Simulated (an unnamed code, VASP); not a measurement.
## One calculation of As, two programs

File INCAR:

```
SYSTEM = As
PREC = Accurate
ENCUT = 500
EDIFF = 1E-6
ISMEAR = 0
SIGMA = 0.01
LREAL = .FALSE.
LASPH = .TRUE.
NELM = 120
ALGO = Normal
ISIF = 2
LWAVE = .FALSE.
LCHARG = .TRUE.
GGA = CA
LELF = .TRUE.
LVHAR = .TRUE.
NBANDS = 12
GGA_COMPAT = .FALSE.
```

File KPOINTS:

```
regular mesh
0
G
  10 10 10
  0 0 0
```

POSCAR

```
As
1.0
    1.8799878575      1.0854114956      3.3276505507
   -1.8799878575      1.0854114956      3.3276505507
    0.0000000000     -2.1708229912      3.3276505507
As
2
Direct
    0.7695128170      0.7695128170      0.7695128170
    0.2304871830      0.2304871830      0.2304871830
```

Input for the unnamed code:

```yaml
crystal:
  lattice:
    - [1.8799878575, 1.0854114956, 3.3276505507]
    - [-1.8799878575, 1.0854114956, 3.3276505507]
    - [0.0, -2.1708229912, 3.3276505507]
  atoms:
    - { symbol: As, position: [0.769512817, 0.769512817, 0.769512817] }
    - { symbol: As, position: [0.230487183, 0.230487183, 0.230487183] }
hamiltonian:
  xc: lda
  pseudopotentials:
    kind: paw
    paw:
      As: "pseudopotentials/As.paw"
basis:
  ecutwfc: 420
  fft_grid_basis: typed
kpoints:
  mp_grid: { grid: [10, 10, 10], shift: [0, 0, 0] }
magnetization:
  spin_polarized: false
scf:
  occupations: { method: gaussian, width: 0.01 }
  lower_state_search: "off"
output:
  stress: true
```

Alike in both runs: task single point; functional LDA; k mesh 10 × 10 × 10; occupations gaussian, width 0.01 eV; no spin polarisation.

|  | VASP | unnamed code |
| --- | --- | --- |
| version | VASP 6.6.1 | unnamed code |
| potentials or method | VASP PAW LDA potentials, release 64 (As), cutoff 500 eV | plane waves (420 eV) with PAW, scalar-relativistic |
| valence electrons in the cell | 10 | 30 |

|  | VASP | unnamed code | unnamed code less VASP |
| --- | --- | --- | --- |
| pressure (GPa) | 0.5 | 0.0 | -0.46 |
| traceless stress, the component that is largest in VASP (GPa) | -0.18 | -0.07 | +0.113 |

LDA's correlation is that of Perdew and Zunger in VASP and of Perdew and Wang (1992) in the unnamed code. VASP's potentials hold 10 valence electrons a cell and the unnamed code's 30, so a difference there can come from the potentials and not from the codes.

Cost of the runs:

|  | unnamed code | VASP |
| --- | --- | --- |
| wall time | 2.1 s | not given |
| run on | 2 threads | 1 core |
| processor | Arm Neoverse V1 | Intel Xeon 8259CL |
| launch command | `dft run input.yaml --threads 2 --pin off --max-ram 5120MiB --backend cpu --events-out ev --progress --plain --runs-dir out` | `mpirun -np 1 vasp_std > vasp.out` |

Each time is that of a single run on a shared host, so it is rough. A time includes anything else that the run computed. The unnamed code was a development build. These times show the scale of the cost.
